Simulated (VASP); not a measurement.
# SiO2 (P4_2/mnm) in VASP: notebook, part 2 of 2

VASP 6.6.1. The steps go on from the part before.

### 5 Single point, LDA (7.66 Å³/atom)

This run uses another cell than the first one, of 7.66 Å³/atom.

INCAR reads:

```
SYSTEM = SiO2
ALGO = Normal ; EDIFF = 1E-6
ENCUT = 1340 ; GGA = CA
GGA_COMPAT = .False. ; ISIF = 2
ISMEAR = 0 ; LASPH = .True.
LCHARG = .False. ; LREAL = .False.
LWAVE = .False. ; NBANDS = 25
NELM = 120 ; PREC = Accurate
SIGMA = 0.05
```

KPOINTS reads:

```
k-points
0
Gamma
  6 6 10
  0 0 0
```

POSCAR reads:

```
SiO2
1.0
    4.3617916694      0.0000000000      0.0000000000
    0.0000000000      4.3617916694      0.0000000000
    0.0000000000      0.0000000000      2.4151240473
Si O
2 4
Direct
    0.5000000000      0.5000000000      0.5000000000
    0.0000000000      0.0000000000      0.0000000000
    0.6944252994      0.6944252994      0.0000000000
    0.1944252994      0.8055747006      0.5000000000
    0.3055747006      0.3055747006      0.0000000000
    0.8055747006      0.1944252994      0.5000000000
```

Command:

```
$ cat potpaw_LDA.64/Si/POTCAR potpaw_LDA.64/O_h/POTCAR > POTCAR
$ mpirun -np 1 vasp_std > vasp.out
```

Run time: 3.4 min. Hardware: 1 thread of Intel Xeon Platinum 8488C (Sapphire Rapids), shared host; peak memory 0.36 GiB.

The run converged. Its results:

| Quantity | Value |
| --- | --- |
| Free energy | -50.9249 eV |
| Pressure | 12.0 GPa |
| Largest force | 0.871 eV/Å |
| Band gap on the k mesh | 5.89 eV |

Forces in eV/Å, atoms in the order of the input:
```
Si   0.000  0.000  0.000
Si   0.000  0.000  0.000
O   -0.616 -0.616  0.000
O   -0.616  0.616  0.000
O    0.616  0.616  0.000
O    0.616 -0.616  0.000
```

Stress tensor (GPa, compression positive):
```
-16.20   0.00   0.00
  0.00 -16.20   0.00
  0.00   0.00  68.53
```

Levels at points of the mesh, in eV from the valence-band top:
```csv
k point,band 12,band 13,band 14,band 15,band 16,band 17,band 18,band 19,band 20,band 21
"(0.00, 0.00, 0.00)",-1.98,-1.41,-0.98,-0.98,0.00,5.89,9.23,10.11,10.11,10.79
"(0.50, 0.00, 0.00)",-2.80,-1.64,-1.64,-1.20,-1.20,8.25,8.25,10.54,10.54,11.37
"(0.50, 0.50, 0.00)",-2.46,-2.37,-2.37,-2.04,-2.04,8.57,8.57,10.86,10.86,12.38
"(0.00, 0.00, 0.50)",-4.69,-2.53,-2.53,-2.53,-2.53,8.92,8.92,11.71,11.71,12.06
"(0.50, 0.00, 0.50)",-3.94,-2.34,-2.34,-1.58,-1.58,8.55,8.55,8.83,8.83,12.09
"(0.50, 0.50, 0.50)",-4.62,-1.88,-1.88,-1.38,-1.38,6.82,6.82,10.59,10.59,10.99
```

Caveat: the stress differs along the axes, from -16 to 69 GPa.

### 6 Single point, LDA (7.41 Å³/atom)

This run uses another cell than the first one, of 7.41 Å³/atom.

INCAR reads:

```
PREC     = Accurate       # precision mode
ENCUT    = 1340           # plane-wave cutoff, eV
EDIFF    = 1E-6           # SCF threshold, eV
ISMEAR   = 0              # smearing method
SIGMA    = 0.05           # smearing width, eV
LREAL    = False          # projectors in reciprocal space
LASPH    = True           # aspherical terms in the spheres
NELM     = 120            # most SCF steps
ALGO     = Normal         # electronic algorithm
ISIF     = 2              # what is computed and relaxed
LWAVE    = False          # write WAVECAR
LCHARG   = False          # write CHGCAR
GGA      = CA             # functional
NBANDS   = 25             # bands
GGA_COMPAT= False
```

KPOINTS reads:

```
regular mesh
0
Gamma
  6 6 10
```

POSCAR, as its differences from that of step 5:

```diff
@@ -2,5 +2,5 @@
 1.0
-    4.3617916694      0.0000000000      0.0000000000
-    0.0000000000      4.3617916694      0.0000000000
-    0.0000000000      0.0000000000      2.4151240473
+    4.3147626333      0.0000000000      0.0000000000
+    0.0000000000      4.3147626333      0.0000000000
+    0.0000000000      0.0000000000      2.3890840700
 Si O
```

Potentials or basis: VASP PAW LDA potentials, release 64 (Si, O_h).

Command:

```
$ cat potpaw_LDA.64/Si/POTCAR potpaw_LDA.64/O_h/POTCAR > POTCAR
$ mpirun -np 1 vasp_std > vasp.out
```

Run time: 8.8 min. Hardware: 1 thread of AMD EPYC, shared host; peak memory 0.32 GiB.

The run converged. Its results:

* Free energy: -50.7532 eV
* Pressure: 24.6 GPa
* Largest force: 0.463 eV/Å
* Band gap on the k mesh: 6.43 eV

Forces in eV/Å, atoms in the order of the input:
```
Si   0.000  0.000  0.000
Si   0.000  0.000  0.000
O   -0.327 -0.327  0.000
O   -0.327  0.327  0.000
O    0.327  0.327  0.000
O    0.327 -0.327  0.000
```

Stress tensor (GPa, compression positive):
```
-6.48  0.00  0.00
 0.00 -6.48  0.00
 0.00  0.00 86.90
```

Levels at points of the mesh, in eV from the valence-band top:
| k point | band 12 | band 13 | band 14 | band 15 | band 16 | band 17 | band 18 | band 19 | band 20 | band 21 |
| --- | --- | --- | --- | --- | --- | --- | --- | --- | --- | --- |
| (0.00, 0.00, 0.00) | -2.03 | -1.40 | -1.00 | -1.00 | 0.00 | 6.43 | 9.39 | 10.48 | 10.48 | 10.91 |
| (0.50, 0.00, 0.00) | -2.85 | -1.67 | -1.67 | -1.23 | -1.23 | 8.69 | 8.69 | 10.80 | 10.80 | 11.67 |
| (0.50, 0.50, 0.00) | -2.49 | -2.42 | -2.42 | -2.09 | -2.09 | 9.00 | 9.00 | 11.07 | 11.07 | 12.85 |
| (0.00, 0.00, 0.50) | -4.81 | -2.66 | -2.66 | -2.65 | -2.65 | 9.37 | 9.37 | 12.09 | 12.09 | 12.42 |
| (0.50, 0.00, 0.50) | -4.08 | -2.43 | -2.43 | -1.65 | -1.65 | 8.88 | 8.88 | 9.17 | 9.17 | 12.24 |
| (0.50, 0.50, 0.50) | -4.74 | -1.95 | -1.95 | -1.45 | -1.45 | 7.20 | 7.20 | 10.86 | 10.86 | 11.11 |

Caveat: the stress differs along the axes, from -6 to 87 GPa.

### 7 The runs side by side

| cell | gap on the mesh (eV) | pressure (GPa) | largest force (eV/Å) |
| --- | --- | --- | --- |
| a = 4.267, b = 4.267, c = 2.362 Å, 6 atoms | 7.01 | 39.4 | 0.01 |
| a = 4.269, b = 4.269, c = 2.279 Å, 6 atoms | 7.30 | 62.3 | 0.38 |
| a = 3.963, b = 3.963, c = 2.831 Å, 6 atoms | 5.22 | 10.0 | 0.58 |
| a = 4.362, b = 4.362, c = 2.415 Å, 6 atoms | 5.89 | 12.0 | 0.87 |
| a = 4.315, b = 4.315, c = 2.389 Å, 6 atoms | 6.43 | 24.6 | 0.46 |

Alike in all rows: task single point; level LDA; potentials or basis VASP PAW LDA potentials, release 64 (Si, O_h); no spin polarisation; k mesh 6 × 6 × 10; cutoff (eV) 1340; smearing gaussian 0.05 eV.

Caveats: the stress differs along the axes, from 5 to 108 GPa (at least some runs); the stress differs along the axes, from 14 to 160 GPa (at least some runs); the stress differs along the axes, from -22 to 26 GPa (at least some runs); the stress differs along the axes, from -16 to 69 GPa (at least some runs); the stress differs along the axes, from -6 to 87 GPa (at least some runs).

Total energies depend on the potentials used, so only differences within one code and one set of settings carry meaning.
